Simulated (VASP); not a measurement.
Input of a VASP 6.6.1 run:

POSCAR

```
CdI2
1.0
    0.0000000000      3.7993383372      3.7993383372
    3.7993383372      0.0000000000      3.7993383372
    3.7993383372      3.7993383372      0.0000000000
Cd I
1 2
Direct
    0.0000000000      0.0000000000      0.0000000000
    0.2500000000      0.2500000000      0.2500000000
    0.7500000000      0.7500000000      0.7500000000
```

INCAR.step1

```
ALGO     = Normal         # electronic algorithm
EDIFF    = 1E-5           # SCF threshold, eV
ENCUT    = 520            # plane-wave cutoff, eV
GGA      = PE             # functional
ISIF     = 2              # what is computed and relaxed
ISMEAR   = -1             # smearing method
LASPH    = True           # aspherical terms in the spheres
LCHARG   = False          # write CHGCAR
LREAL    = False          # projectors in reciprocal space
LWAVE    = True           # write WAVECAR
NBANDS   = 20             # bands
NELM     = 100            # most SCF steps
PREC     = Accurate       # precision mode
SIGMA    = 0.02           # smearing width, eV
```

The input INCAR.step2:

```
ALGO     = Normal         # electronic algorithm
EDIFF    = 1E-6           # SCF threshold, eV
ENCUT    = 520            # plane-wave cutoff, eV
GGA      = PE             # functional
HFSCREEN = 0.2079         # screening, 1/A
ISIF     = 2              # what is computed and relaxed
ISMEAR   = -1             # smearing method
ISTART   = 1            
LASPH    = True           # aspherical terms in the spheres
LCHARG   = False          # write CHGCAR
LHFCALC  = True           # exact exchange
LREAL    = False          # projectors in reciprocal space
LWAVE    = False          # write WAVECAR
NBANDS   = 20             # bands
NELM     = 100            # most SCF steps
PREC     = Accurate       # precision mode
PRECFOCK = Normal       
SIGMA    = 0.02           # smearing width, eV
```

File KPOINTS:

```
k-points
0
Gamma
  4 4 4
```

Potentials or basis: VASP PAW PBE potentials, release 64 (Cd, I).

The run is started by

```console
$ cat potpaw_PBE.64/Cd/POTCAR potpaw_PBE.64/I/POTCAR > POTCAR
$ cp INCAR.step1 INCAR
$ mpirun -np 1 vasp_std > vasp.out
$ cp INCAR.step2 INCAR
$ mpirun -np 1 vasp_std > vasp.out
```

(1) Predict the pressure.

(2) Predict the band gap on the k mesh.

Answers

(1) -0.3 GPa.

(2) 0.08 eV (least direct gap 1.21 eV).

Caveat: the PAW data sets were made with another functional, which shifts forces and pressure a little; spin-orbit coupling is left out, which moves the levels of the heavy elements.

Time and hardware: the HSE06 single point behind this (3 atoms in its input) took 21 min on one MPI rank of Intel Xeon Platinum 8488C (Sapphire Rapids). The host was shared with other jobs, which can slow a run.
